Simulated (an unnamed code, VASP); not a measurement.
## One calculation of P, two programs

```
CELL_PARAMETERS angstrom
3.22360 0.00000 0.00000
-1.61180 2.79172 0.00000
0.00000 0.00000 3.18588
ATOMIC_POSITIONS crystal
P 0.33333 0.66667 0.25000
P 0.66667 0.33333 0.75000
```

Alike in both runs: functional LDA; k mesh 13 × 13 × 7; occupations fermi-dirac, width 0.1 eV; no spin polarisation.

The unnamed code relaxed the structure, and its values are those at the end. VASP's run is a single point on that final structure, the one shown.

|  | VASP | unnamed code |
| --- | --- | --- |
| version | VASP 6.6.1 | unnamed code |
| potentials or method | VASP PAW LDA potentials, release 64 (P), cutoff 520 eV | plane waves (420 eV) with PAW, scalar-relativistic |
| valence electrons in the cell | 10 | 10 |

VASP gave:

* pressure (GPa): -0.1

Question: What did the unnamed code give for the same quantities?

Answer: Pressure (GPa): 0.0.

LDA's correlation is that of Perdew and Zunger in VASP and of Perdew and Wang (1992) in the unnamed code.
